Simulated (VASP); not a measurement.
# Cu2O (Pn-3m) in VASP: elastic constants with revPBE

Aim: the elastic constants of Cu2O with revPBE.

Program: VASP 6.6.1. These are calculated values, not measurements. Logs are shortened: lines on timing, memory, paths and dates and some standing lists are left out, and cuts for length are marked.

**1. The cell of the first run**

It takes space group Pn-3m (No. 224, cubic). The conventional cell has a = 4.260 Å, b = 4.260 Å, c = 4.260 Å, α = 90.00°, β = 90.00°, γ = 90.00°. Within 2.4 Å of Cu (site symmetry -3m) lie 2 O at 1.84 Å. Within 2.4 Å of O (site symmetry -43m) lie 4 Cu at 1.84 Å.

**2. Elastic constants, revPBE**

Input file INCAR:

```
SYSTEM = Cu2O
PREC = Accurate
ENCUT = 600
EDIFF = 1E-8
ISMEAR = 0
SIGMA = 0.01
LREAL = .FALSE.
LASPH = .TRUE.
NELM = 120
ALGO = Normal
ISIF = 3
LWAVE = .FALSE.
LCHARG = .FALSE.
GGA = RE
IBRION = 6
NFREE = 2
POTIM = 0.015
NSW = 1
GGA_COMPAT = .FALSE.
```

Input file KPOINTS:

```
Automatic mesh
0
G
  6 6 6
  0 0 0
```

Input file POSCAR:

```
Cu2O
1.0
    4.2600000000      0.0000000000      0.0000000000
    0.0000000000      4.2600000000      0.0000000000
    0.0000000000      0.0000000000      4.2600000000
Cu O
4 2
Direct
    0.2500000000      0.2500000000      0.2500000000
    0.2500000000      0.7500000000      0.7500000000
    0.7500000000      0.7500000000      0.2500000000
    0.7500000000      0.2500000000      0.7500000000
    0.0000000000      0.0000000000      0.0000000000
    0.5000000000      0.5000000000      0.5000000000
```

Potentials or basis: VASP PAW PBE potentials, release 64 (Cu, O).

Launch:

```
> cat potpaw_PBE.64/Cu/POTCAR potpaw_PBE.64/O/POTCAR > POTCAR
> mpirun -np 1 vasp_std > vasp.out
```

OUTCAR:

```text
SYSTEM = Cu2O
   PREC = Accurate
   ENCUT = 600
   EDIFF = 1E-8
   ISMEAR = 0
   LREAL = .FALSE.
   LASPH = .TRUE.
   NELM = 120
   ISIF = 3
   GGA = RE
   IBRION = 6
   NFREE = 2
   POTIM = 0.015
   NSW = 1

 ion  position               nearest neighbor table
   1  0.250  0.250  0.250-   5 1.84   6 1.84
   2  0.250  0.750  0.750-   5 1.84   6 1.84
   3  0.750  0.750  0.250-   5 1.84   6 1.84
   4  0.750  0.250  0.750-   5 1.84   6 1.84
   5  0.000  0.000  0.000-   1 1.84   2 1.84   3 1.84   4 1.84
   6  0.500  0.500  0.500-   1 1.84   2 1.84   3 1.84   4 1.84

  LATTYP: Found a simple cubic cell.
 ALAT       =     4.2600000000

  Lattice vectors:

 A1 = (   4.2600000000,   0.0000000000,   0.0000000000)
 A2 = (   0.0000000000,   4.2600000000,   0.0000000000)
 A3 = (   0.0000000000,   0.0000000000,   4.2600000000)

Analysis of symmetry for initial positions (statically):
=====================================================================
 Subroutine PRICEL returns:
 Original cell was already a primitive cell.

 Routine SETGRP: Setting up the symmetry group for a
 simple cubic supercell.

 Subroutine GETGRP returns: Found 48 space group operations
 (whereof 24 operations were pure point group operations)
 out of a pool of 48 trial point group operations.

The static configuration has the point symmetry T_d .
 The point group associated with its full space group is O_h .

Analysis of symmetry for dynamics (positions and initial velocities):
=====================================================================
 Subroutine PRICEL returns:
 Original cell was already a primitive cell.

 Routine SETGRP: Setting up the symmetry group for a
 simple cubic supercell.

 Subroutine GETGRP returns: Found 48 space group operations
 (whereof 24 operations were pure point group operations)
 out of a pool of 48 trial point group operations.

The dynamic configuration has the point symmetry T_d .
 The point group associated with its full space group is O_h .

 Subroutine INISYM returns: Found 48 space group operations
 (whereof 24 operations are pure point group operations),
 and found     1 'primitive' translations

----------------------------------------------------------------------------------------

                                     Primitive cell

  volume of cell :      77.3088

  direct lattice vectors                    reciprocal lattice vectors
     4.260000000  0.000000000  0.000000000     0.234741784  0.000000000  0.000000000
     0.000000000  4.260000000  0.000000000     0.000000000  0.234741784  0.000000000
     0.000000000  0.000000000  4.260000000     0.000000000  0.000000000  0.234741784

  length of vectors
     4.260000000  4.260000000  4.260000000     0.234741784  0.234741784  0.234741784

  position of ions in fractional coordinates (direct lattice)
     0.250000000  0.250000000  0.250000000
     0.250000000  0.750000000  0.750000000
     0.750000000  0.750000000  0.250000000
     0.750000000  0.250000000  0.750000000
     0.000000000  0.000000000  0.000000000
     0.500000000  0.500000000  0.500000000

  ion indices of the primitive-cell ions
   primitive index   ion index
                 1           1
                 2           2
                 3           3
                 4           4
[... 126 lines left out ...]
  -------------------------------------------------------------------------------------
  Total        3.4179055      3.4179055      3.4179055     -0.0000000      0.0000000     -0.0000000
  in kB       70.8340105     70.8340105     70.8340105     -0.0000000      0.0000000     -0.0000000
  external PRESSURE =      70.8340105 kB  Pullay stress =       0.0000000 kB
[... 101 lines left out ...]
  FREE ENERGIE OF THE ION-ELECTRON SYSTEM (eV)
  ---------------------------------------------------
  free  energy   TOTEN  =       -25.0157296468 eV

  energy  without entropy=      -25.0157296468  energy(sigma->0) =      -25.01572965

 E-fermi :   4.8690     XC(G=0): -10.8296

 val. band max:        4.7546481218   @ k =   0.0000   0.0000   0.0000
 cond. band min:       5.2499255543   @ k =   0.0000   0.0000   0.0000
 fundamental gap:      0.4952774325
 Fermi energy:         4.8689777112

 k-point     1 :       0.0000    0.0000    0.0000
  band No.  band energies     occupation
      1     -15.3756      2.00000
      2     -14.6750      2.00000
      3      -2.4165      2.00000
      4      -2.3544      2.00000
      5      -2.3544      2.00000
      6      -0.0201      2.00000
[... 853 lines left out ...]
     32       8.7838      0.00000
     33      12.0131      0.00000

 [... further k-points ...]

[... ionic steps 4 to 14 ...]

--------------------------------------- Ionic step       15  -------------------------------------------

 number of electron      55.9999982 magnetization

------------------------ aborting loop because EDIFF is reached ----------------------------------------
[... 75 lines left out ...]
--------------------------------------- Ionic step       17  -------------------------------------------

 number of electron      55.9999973 magnetization

 Free energy of the ion-electron system (eV)
  ---------------------------------------------------
  ext. energy  EPLUGINS =         0.00000000
  ---------------------------------------------------
  free energy    TOTEN  =       -25.07273083 eV

  energy without entropy =      -25.07273083  energy(sigma->0) =      -25.07273083

 E-fermi :   4.9495     XC(G=0): -10.9111

 val. band max:        4.9091590340   @ k =   0.0000   0.0000   0.0000
 cond. band min:       5.4484076949   @ k =   0.0000   0.0000   0.0000
 fundamental gap:      0.5392486608
 Fermi energy:         4.9495297750

 k-point     1 :       0.0000    0.0000    0.0000
  band No.  band energies     occupation
      1     -15.3339      2.00000
      2     -14.6048      2.00000
      3      -2.3543      2.00000
      4      -2.3384      2.00000
      5      -2.3235      2.00000
      6       0.0514      2.00000
[... 853 lines left out ...]
     32      11.5531      0.00000
     33      11.7434      0.00000

 [... further k-points ...]
[... 5 lines left out ...]
  --------------------------------------------------------------------------------------
  -------------------------------------------------------------------------------------
  Total        3.4179684      3.4254164      3.4254164      0.0000000     -0.2535102      0.0000000
  in kB       70.8353152     70.9896711     70.9896711      0.0000000     -5.2538452      0.0000000
  external PRESSURE =      70.9382191 kB  Pullay stress =       0.0000000 kB
[... 21 lines left out ...]
  FREE ENERGIE OF THE ION-ELECTRON SYSTEM (eV)
  ---------------------------------------------------
  free  energy   TOTEN  =       -25.0727308288 eV

  energy  without entropy=      -25.0727308288  energy(sigma->0) =      -25.07273083

 INTERNAL STRAIN TENSORS FROM STRAINED CELLS
 ============================================

 INTERNAL STRAIN TENSOR FOR ION    1 for displacements in x,y,z  (eV/Angst):
          X           Y           Z          XY          YZ          ZX
  --------------------------------------------------------------------------------
  x    -0.00000     0.00000    -0.00000    -0.00000     0.00000    -0.00000
  y    -0.00000    -0.00000     0.00000    -0.00000     0.00000     0.00000
  z     0.00000    -0.00000    -0.00000     0.00000    -0.00000     0.00000

 INTERNAL STRAIN TENSORS FROM DISPLACED ATOMS
 ============================================

 INTERNAL STRAIN TENSOR FOR ION    1 for displacements in x,y,z  (eV/Angst):
          X           Y           Z          XY          YZ          ZX
  --------------------------------------------------------------------------------
  x    -0.00000    -0.00000    -0.00000    -0.00000    -0.00000     0.00000
  y    -0.00000    -0.00000    -0.00000     0.00000    -0.00000    -0.00000
  z    -0.00000    -0.00000    -0.00000    -0.00000     0.00000    -0.00000

 INTERNAL STRAIN TENSOR FOR ION    6 for displacements in x,y,z  (eV/Angst):
          X           Y           Z          XY          YZ          ZX
  --------------------------------------------------------------------------------
  x     0.00000     0.00000     0.00000    -0.00000   -16.90481     0.00000
  y     0.00000     0.00000     0.00000     0.00000    -0.00000   -16.90481
  z     0.00000     0.00000     0.00000   -16.90481     0.00000    -0.00000

 Eigenvectors and eigenvalues of the dynamical matrix
 ----------------------------------------------------

   1 f  =   19.421564 THz   122.029283 2PiTHz  647.833629 cm-1    80.321097 meV
             X         Y         Z           dx          dy          dz
      1.065000  1.065000  1.065000     0.122048    0.097522    0.101957
      1.065000  3.195000  3.195000     0.179825   -0.164171   -0.159735
      3.195000  3.195000  1.065000     0.122048    0.097522   -0.101957
      3.195000  1.065000  3.195000     0.179825   -0.164171    0.159735
      0.000000  0.000000  0.000000    -0.602257    0.132969   -0.000000
      2.130000  2.130000  2.130000    -0.602257    0.132969   -0.000000
[... 145 lines left out ...]
  18 f/i=    0.013889 THz     0.087267 2PiTHz    0.463287 cm-1     0.057440 meV
             X         Y         Z           dx          dy          dz
      1.065000  1.065000  1.065000     0.457665    0.070143    0.085221
      1.065000  3.195000  3.195000     0.458304    0.072002    0.087080
      3.195000  3.195000  1.065000     0.458015    0.070493    0.087369
      3.195000  1.065000  3.195000     0.457954    0.072352    0.085510
      0.000000  0.000000  0.000000     0.228751    0.035586    0.043102
      2.130000  2.130000  2.130000     0.228751    0.035586    0.043102

--------------------------------------------------------------------------------------------------------

 ELASTIC MODULI CONTR FROM IONIC RELAXATION (kBar)
 Direction    XX          YY          ZZ          XY          YZ          ZX
 --------------------------------------------------------------------------------
 XX          -0.0000     -0.0000     -0.0000     -0.0000      0.0000     -0.0000
 YY          -0.0000     -0.0000     -0.0000     -0.0000     -0.0000      0.0000
 ZZ          -0.0000     -0.0000     -0.0000     -0.0000     -0.0000     -0.0000
 XY          -0.0000     -0.0000     -0.0000   -725.1663     -0.0000      0.0000
 YZ           0.0000     -0.0000      0.0000     -0.0000   -725.1663     -0.0000
 ZX          -0.0000      0.0000     -0.0000      0.0000     -0.0000   -725.1663
 --------------------------------------------------------------------------------

 TOTAL ELASTIC MODULI (kBar)
 Direction    XX          YY          ZZ          XY          YZ          ZX
 --------------------------------------------------------------------------------
 XX        1328.9866   1216.4975   1216.4975     -0.0000      0.0000     -0.0000
 YY        1216.4975   1328.9866   1216.4975     -0.0000     -0.0000     -0.0000
 ZZ        1216.4975   1216.4975   1328.9866     -0.0000      0.0000     -0.0000
 XY          -0.0000     -0.0000     -0.0000     13.3380     -0.0000      0.0000
 YZ           0.0000     -0.0000      0.0000     -0.0000     13.3380     -0.0000
 ZX          -0.0000     -0.0000     -0.0000      0.0000     -0.0000     13.3380
 --------------------------------------------------------------------------------
```

Run time: 50 min. Hardware: 1 thread of Oxide Virtual Turin-like, shared host; peak memory 0.44 GiB.

What came out:

```yaml
Elastic_constants_C11_C12_C44: 140, 129, 1 GPa
Voigt_bulk_modulus: 132 GPa
Highest_phonon_frequency_at_Γ_LO-TO_splitting_left_out: 648 cm⁻¹
```

Phonon frequencies in cm⁻¹ (negative: imaginary):
| q point | frequencies |
| --- | --- |
| (0.000, 0.000, 0.000) | 0 0 0 65 65 65 88 88 136 136 136 361 527 527 527 648 648 648 |

Elastic tensor in Voigt notation (GPa, in the Cartesian axes of the cell as first typed):
```
140 129 129   0   0   0
129 140 129   0   0   0
129 129 140   0   0   0
  0   0   0   1   0   0
  0   0   0   0   1   0
  0   0   0   0   0   1
```

Clamped-ion elastic tensor (GPa):
```
140 129 129   0   0   0
129 140 129   0   0   0
129 129 140   0   0   0
  0   0   0  74   0   0
  0   0   0   0  74   0
  0   0   0   0   0  74
```

On the elastic constants: the cell is under a pressure of 7.1 GPa, the mean of the first three numbers on OUTCAR's first "in kB" line. By the convention of its IBRION = 6 tables, VASP leaves the pressure out of the nine constants of the upper-left block (C11, C12, …, C33). The slopes of stress against strain, which give the moduli and decide stability, include it. So 7.1 GPa was added to those nine, and the others, such as C44, are unchanged. That makes C11 140 GPa in place of 133, and the Voigt bulk modulus 132 GPa in place of 125. The table in the OUTCAR excerpt is as VASP printed it.

Caveat: the cell is under stress, which shifts elastic constants; the PAW data sets were made with another functional, which shifts forces and pressure a little.
